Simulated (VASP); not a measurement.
# CoO (C2/m) in VASP: single point with PBE

Aim: the single point of CoO with PBE.

All numbers are computed with VASP 6.6.1; they aren't measurements. Logs are shortened: lines on timing, memory, paths and dates and some standing lists are left out, and cuts for length are marked.

### Step 1. The cell of the first run

It takes space group C2/m (No. 12, monoclinic). Conventional cell: a = 4.215 Å, b = 4.223 Å, c = 2.971 Å, α = 90.00°, β = 133.55°, γ = 90.00°. Within 2.8 Å of Co (site symmetry 2/m) lie 6 O at 2.11 to 2.15 Å. Within 2.8 Å of O (site symmetry 2/m) lie 6 Co at 2.11 to 2.15 Å.

### Step 2. Single point, PBE, collinear spin, ferromagnetic start (equal xy, yz and zx shear strains of +2 %)

INCAR

```
PREC = Accurate
ENCUT = 520
EDIFF = 1E-7
ISMEAR = -1
SIGMA = 0.03
LREAL = False
LASPH = True
NELM = 150
ALGO = Normal
ISIF = 2
LWAVE = False
LCHARG = False
ISPIN = 2
MAGMOM = 2 0
LORBIT = 11
LMAXMIX = 4
GGA = PE
NBANDS = 18
```

KPOINTS

```
regular mesh
0
Gamma
  13 13 15
```

POSCAR

```
CoO
1.0
   -1.4718476518      1.5139926509      2.1072499549
    1.5139926509     -1.4718476518      2.1072499549
    1.5020076549      1.5020076549     -2.0770899518
Co O
1 1
Direct
    0.0000000000      0.0000000000      0.0000000000
    0.5000000000      0.5000000000      0.0000000000
```

Potentials or basis: VASP PAW PBE potentials, release 64 (Co, O).

The run is started by

```
$ cat potpaw_PBE.64/Co/POTCAR potpaw_PBE.64/O/POTCAR > POTCAR
$ mpirun -np 1 vasp_std > vasp.out
```

OUTCAR:

```text
PREC = Accurate
   ENCUT = 520
   EDIFF = 1E-7
   ISMEAR = -1
   LREAL = False
   LASPH = True
   NELM = 150
   ISIF = 2
   ISPIN = 2
   LORBIT = 11
   GGA = PE

 ion  position               nearest neighbor table
   1  0.000  0.000  0.000-   2 2.11   2 2.11   2 2.11   2 2.11   2 2.15   2 2.15
   2  0.500  0.500  0.000-   1 2.11   1 2.11   1 2.11   1 2.11   1 2.15   1 2.15

  LATTYP: Found a base centered monoclinic cell.
 ALAT       =     4.2149213387
 B/A-ratio  =     1.0018255412
 C/A-ratio  =     0.7048573980
 COS(beta)  =    -0.6889603781

  Lattice vectors:

 A1 = (  -1.4718476518,   1.5139926509,   2.1072499549)
 A2 = (   1.5139926509,  -1.4718476518,   2.1072499549)
 A3 = (   1.5020076549,   1.5020076549,  -2.0770899518)

Analysis of symmetry for initial positions (statically):
=====================================================================
 Subroutine PRICEL returns:
 Original cell was already a primitive cell.

 Routine SETGRP: Setting up the symmetry group for a
 base centered monoclinic supercell.

 Subroutine GETGRP returns: Found  4 space group operations
 (whereof  4 operations were pure point group operations)
 out of a pool of  4 trial point group operations.

The static configuration has the point symmetry C_2h.

Analysis of symmetry for dynamics (positions and initial velocities):
=====================================================================
 Subroutine PRICEL returns:
 Original cell was already a primitive cell.

 Routine SETGRP: Setting up the symmetry group for a
 base centered monoclinic supercell.

 Subroutine GETGRP returns: Found  4 space group operations
 (whereof  4 operations were pure point group operations)
 out of a pool of  4 trial point group operations.

The dynamic configuration has the point symmetry C_2h.

Analysis of structural, dynamic, and magnetic symmetry:
=====================================================================
 Subroutine PRICEL returns:
 Original cell was already a primitive cell.

 Routine SETGRP: Setting up the symmetry group for a
 base centered monoclinic supercell.

 Subroutine GETGRP returns: Found  4 space group operations
 (whereof  4 operations were pure point group operations)
 out of a pool of  4 trial point group operations.

The overall configuration has the point symmetry C_2h.

 Subroutine INISYM returns: Found  4 space group operations
 (whereof  4 operations are pure point group operations),
 and found     1 'primitive' translations

----------------------------------------------------------------------------------------

                                     Primitive cell

  volume of cell :      19.1624

  direct lattice vectors                    reciprocal lattice vectors
    -1.471847652  1.513992651  2.107249955    -0.005633205  0.329280889  0.234039599
     1.513992651 -1.471847652  2.107249955     0.329280889 -0.005633205  0.234039599
     1.502007655  1.502007655 -2.077089952     0.328347151  0.328347151 -0.006566943

  length of vectors
     2.983121122  2.983121122  2.970918487     0.404020013  0.404020013  0.464399427

  position of ions in fractional coordinates (direct lattice)
     0.000000000  0.000000000  0.000000000
     0.500000000  0.500000000  1.000000000

  ion indices of the primitive-cell ions
   primitive index   ion index
                 1           1
                 2           2

----------------------------------------------------------------------------------------

 KPOINTS: regular mesh

Automatic generation of k-mesh.
 Grid dimensions read from file:
 generate k-points for:   13   13   15

 Generating k-lattice:

  Cartesian coordinates                     Fractional coordinates (reciprocal lattice)
    -0.000433323  0.025329299  0.018003046     0.076923077 -0.000000000  0.000000000
     0.025329299 -0.000433323  0.018003046    -0.000000000  0.076923077  0.000000000
     0.021889810  0.021889810 -0.000437796     0.000000000  0.000000000  0.066666667

  Length of vectors
     0.031078463  0.031078463  0.030959962

  Shift w.r.t. Gamma in fractional coordinates (k-lattice)
     0.000000000  0.000000000  0.000000000

 Subroutine IBZKPT returns following result:
 ===========================================

 Found    686 irreducible k-points:

 Following reciprocal coordinates:
            Coordinates               Weight
  0.000000  0.000000  0.000000      1.000000
  0.076923 -0.000000  0.000000      4.000000
  0.153846  0.000000  0.000000      4.000000
  0.230769 -0.000000 -0.000000      4.000000
  0.307692  0.000000  0.000000      4.000000
  0.384615 -0.000000  0.000000      4.000000
[... 16 lines left out ...]
  0.384615  0.153846  0.000000      4.000000
  0.461538  0.153846  0.000000      4.000000
 [... further k-points ...]
   k-points           NKPTS =    686   k-points in BZ     NKDIM =    686   number of bands    NBANDS=     18
   number of dos      NEDOS =    301   number of ions     NIONS =      2
   total plane-waves  NPLWV =  13824
   dimension x,y,z NGX =    24 NGY =   24 NGZ =   24
   dimension x,y,z NGXF=    48 NGYF=   48 NGZF=   48
   ions per type =               1   1
   NGX,Y,Z   is equivalent  to a cutoff of  13.37, 13.37, 13.43 a.u.
   NGXF,Y,Z  is equivalent  to a cutoff of  26.75, 26.75, 26.86 a.u.
 SYSTEM =  unknown system
   PREC   = accura    normal or accurate (medium, high low for compatibility)
   ISTART =      0    job   : 0-new  1-cont  2-samecut
   ICHARG =      2    charge: 1-file 2-atom 10-const
   ISPIN  =      2    spin polarized calculation?
   LNONCOLLINEAR =      F non collinear calculations
   LSORBIT =      F    spin-orbit coupling
   LASPH  =      T    aspherical Exc in radial PAW
   ENCUT  =  520.0 eV  38.22 Ry    6.18 a.u.   5.55  5.55  5.52*2*pi/ulx,y,z
   NELM   =    150;   NELMIN=  2; NELMDL= -5     # of ELM steps
   EDIFF  = 0.1E-06   stopping-criterion for ELM
   LREAL  =      F    real-space projection
   EDIFFG = 0.1E-05   stopping-criterion for IOM
   NSW    =      0    number of steps for IOM
   IBRION =     -1    ionic relax: 0-MD 1-quasi-New 2-CG
   NFREE  =      0    steps in history (QN), initial steepest desc. (CG)
   ISIF   =      2    stress and relaxation
   ISYM   =      2    0-nonsym 1-usesym 2-fastsym
   POTIM  = 0.5000    time-step for ionic-motion
   TEBEG  =    0.0;   TEEND  =   0.0 temperature during run
   PSTRESS=    0.0 pullay stress
   NELECT =      15.0000    total number of electrons
   NUPDOWN=      -1.0000    fix difference up-down
   EMIN   =  10.00;   EMAX   =-10.00  energy-range for DOS
   EFERMI =   0.00;   METHOD = LEGACY
   ISMEAR =    -1;   SIGMA  =   0.03  broadening in eV -4-tet -1-fermi 0-gaus
   EFERMI_NEDOS =   21; number of points for ismear=-14 and -15
   IALGO  =     38    algorithm
   IMIX   =      4    mixing-type and parameters
     AMIX     =   0.40;   BMIX     =  1.00
     AMIX_MAG =   1.60;   BMIX_MAG =  1.00
  volume/ion in A,a.u.               =       9.58        64.66
  Fermi-wavevector in a.u.,A,eV,Ry     =   1.508767  2.851156 30.971994  2.276377
  Thomas-Fermi vector in A             =   2.619178
   LORBIT       =     11    0 simple, 1 ext, 2 COOP (PROOUT), +10 PAW based schemes
   GGA     = PE    functional components
   LHFCALC =     F    Hartree Fock is set to
   AEXX    =    0.0000 exact exchange contribution
   IVDW    =     0    specifies the selected vdW correction
   LEPSILON=     F    determine dielectric tensor
   LRPA    =     F    only Hartree local field effects (RPA)
 spin polarized calculation
  energy-cutoff  :      520.00
  volume of cell :       19.16
 maximum number of plane-waves:       539
   NGX = 11   NGY = 11   NGZ = 11

 number of electron      15.0000003 magnetization       2.9049155

 Free energy of the ion-electron system (eV)
  ---------------------------------------------------
  ext. energy  EPLUGINS =         0.00000000
  ---------------------------------------------------
  free energy    TOTEN  =       -13.05332819 eV

  energy without entropy =      -13.04154586  energy(sigma->0) =      -13.04743702

 E-fermi :   8.0219     XC(G=0): -12.4563

 val. band max:        8.0217608979   @ k =  -0.3077   0.2308   0.2667
 cond. band min:       8.0220581601   @ k =  -0.1538   0.4615   0.3333
 fundamental gap:      0.0002972623
 Fermi energy:         8.0218609307

 spin component 1

 k-point     1 :       0.0000    0.0000    0.0000
  band No.  band energies     occupation
      1     -12.2423      1.00000
      2       4.7415      1.00000
      3       4.7454      1.00000
      4       4.7686      1.00000
      5       4.7885      1.00000
      6       4.8565      1.00000
[... 10 lines left out ...]
     17      30.0163      0.00000
     18      32.6524      0.00000
[... 463 lines left out ...]
 k-point    24 :       0.4615    0.1538    0.0000
  band No.  band energies     occupation
      1     -10.9825      1.00000
      2       0.1798      1.00000
      3       1.9055      1.00000
      4       2.2521      1.00000
      5       5.4665      1.00000
      6       5.7458      1.00000
[... 10 lines left out ...]
     17      35.4348      0.00000
     18      36.7684      0.00000

 [... further k-points ...]

 spin component 2

 k-point     1 :       0.0000    0.0000    0.0000
  band No.  band energies     occupation
      1     -11.7382      1.00000
      2       5.3431      1.00000
      3       5.4081      1.00000
      4       5.5639      1.00000
      5       6.8426      1.00000
      6       6.9197      1.00000
[... 10 lines left out ...]
     17      30.9859      0.00000
     18      33.4901      0.00000
[... 463 lines left out ...]
 k-point    24 :       0.4615    0.1538    0.0000
  band No.  band energies     occupation
      1     -10.4297      1.00000
      2       0.7329      1.00000
      3       3.0535      1.00000
      4       3.5840      1.00000
      5       7.5758      1.00000
      6       7.9064      0.97917
[... 10 lines left out ...]
     17      35.7999      0.00000
     18      37.3291      0.00000

 [... further k-points ...]

------------------------ aborting loop because EDIFF is reached ----------------------------------------

  FORCE on cell =-STRESS in cart. coord.  units (eV):
  Direction    XX          YY          ZZ          XY          YZ          ZX
  --------------------------------------------------------------------------------------
  -------------------------------------------------------------------------------------
  Total       -0.0578273     -0.0578273     -0.0521926     -0.0406423      0.0539325      0.0539196
  in kB       -4.8349718     -4.8349718     -4.3638515     -3.3981282      4.5093254      4.5082465
  external PRESSURE =      -4.6779317 kB  Pullay stress =       0.0000000 kB

 VOLUME and BASIS-vectors are now :
 -----------------------------------------------------------------------------
  energy-cutoff  :      520.00
  volume of cell :       19.16
      direct lattice vectors                 reciprocal lattice vectors
    -1.471847652  1.513992651  2.107249955    -0.005633205  0.329280889  0.234039599
     1.513992651 -1.471847652  2.107249955     0.329280889 -0.005633205  0.234039599
     1.502007655  1.502007655 -2.077089952     0.328347151  0.328347151 -0.006566943

 POSITION                                       TOTAL-FORCE (eV/Angst)
 -----------------------------------------------------------------------------------
      0.00000      0.00000      0.00000         0.000000     -0.000000     -0.000000
      0.02107      0.02107      2.10725        -0.000000      0.000000      0.000000
 -----------------------------------------------------------------------------------
    total drift:                               -0.000000      0.000000     -0.000000

  FREE ENERGIE OF THE ION-ELECTRON SYSTEM (eV)
  ---------------------------------------------------
  free  energy   TOTEN  =       -13.0533281882 eV

  energy  without entropy=      -13.0415458612  energy(sigma->0) =      -13.04743702

 total charge

# of ion       s       p       d       tot
------------------------------------------
    1        0.297   0.362   7.149   7.808
    2        1.556   3.428   0.000   4.984
--------------------------------------------------
tot          1.853   3.790   7.149  12.792

 magnetization (x)

# of ion       s       p       d       tot
------------------------------------------
    1        0.021   0.018   2.516   2.555
    2        0.029   0.271   0.000   0.300
--------------------------------------------------
tot          0.050   0.289   2.516   2.855
```

It took 6.3 min on 1 thread of Intel Xeon Platinum 8488C (Sapphire Rapids), shared host; peak memory 0.46 GiB.

What came out:

```yaml
Free_energy: -13.0533 eV
Pressure: -0.5 GPa
Net_moment: 2.90 μB per cell
Site_moments: Co +2.56; O +0.30 μB
Valence_electrons_inside_the_program's_atomic_spheres: Co 7.81; O 4.98
```

Levels at points of the mesh, in eV from the Fermi level:
Spin up:
```tsv
k point	band 7	band 8	band 9	band 10	band 11	band 12
(0.00, 0.00, 0.00)	-3.04	-3.03	-2.95	1.06	16.89	17.81
```
Spin down:
```csv
k point,band 4,band 5,band 6,band 7,band 8,band 9
"(0.00, 0.00, 0.00)",-2.46,-1.18,-1.10,-1.07,0.02,0.06
```

Caveat: the cell differs from its parent crystal (equal xy, yz and zx shear strains of +2 %); a cell with one magnetic atom can't hold antiferromagnetic order, which such compounds often take; semilocal functionals often make such compounds metallic where correlation or magnetic order opens a gap, which also shifts bond lengths.
